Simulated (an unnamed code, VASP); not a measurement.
**Rh: VASP beside the unnamed code**

The input INCAR:

```
SYSTEM = Rh
PREC = Accurate ; ENCUT = 530
EDIFF = 1E-6 ; ISMEAR = 0
SIGMA = 1.0 ; LREAL = .FALSE.
LASPH = .TRUE. ; NELM = 120
ALGO = Normal ; ISIF = 2
LWAVE = .FALSE. ; LCHARG = .FALSE.
NBANDS = 14 ; GGA_COMPAT = .FALSE.
```

Contents of KPOINTS:

```
regular mesh
0
G
  14 14 14
  0 0 0
```

POSCAR

```
Rh
1.0
    0.0000000000      1.8776226225      1.8776226225
    1.8776226225      0.0000000000      1.8776226225
    1.8776226225      1.8776226225      0.0000000000
Rh
1
Direct
    0.0000000000      0.0000000000      0.0000000000
```

Input for the unnamed code:

```yaml
crystal:
  lattice:
    - [0.0, 1.8776226225, 1.8776226225]
    - [1.8776226225, 0.0, 1.8776226225]
    - [1.8776226225, 1.8776226225, 0.0]
  atoms:
    - { symbol: Rh, position: [0.0, 0.0, 0.0] }
hamiltonian:
  xc: lda
  pseudopotentials:
    kind: paw
    paw:
      Rh: "pseudopotentials/Rh.paw"
basis:
  ecutwfc: 420
  fft_grid_basis: typed
kpoints:
  mp_grid: { grid: [14, 14, 14], shift: [0, 0, 0] }
magnetization:
  spin_polarized: false
scf:
  occupations: { method: gaussian, width: 1.0 }
  lower_state_search: "off"
output:
  stress: true
```

Alike in both runs: task single point; functional LDA; k mesh 14 × 14 × 14; occupations gaussian, width 1 eV; no spin polarisation.

|  | VASP | unnamed code |
| --- | --- | --- |
| version | VASP 6.6.1 | unnamed code |
| potentials or method | VASP PAW LDA potentials, release 64 (Rh_sv_GW), cutoff 530 eV | plane waves (420 eV) with PAW, scalar-relativistic |
| valence electrons in the cell | 17 | 17 |

|  | VASP | unnamed code | unnamed code less VASP |
| --- | --- | --- | --- |
| pressure (GPa) | 3.8 | 5.8 | +1.99 |

LDA's correlation is that of Perdew and Zunger in VASP and of Perdew and Wang (1992) in the unnamed code.

Cost of the runs:

|  | VASP | unnamed code |
| --- | --- | --- |
| wall time | not given | 0.77 s |
| run on | 1 core | 2 threads |
| processor | Intel Xeon 6975P-C (Granite Rapids) | Intel Xeon Platinum 8259CL (Skylake/Cascade Lake) |
| launch command | `mpirun -np 1 vasp_std > vasp.out` | `dft run input.yaml --threads 2 --pin off --max-ram 5120MiB --backend cpu --events-out ev --progress --plain --runs-dir out` |

Each time is that of a single run on a shared host, so it is rough. A time includes anything else that the run computed. The unnamed code was a development build.
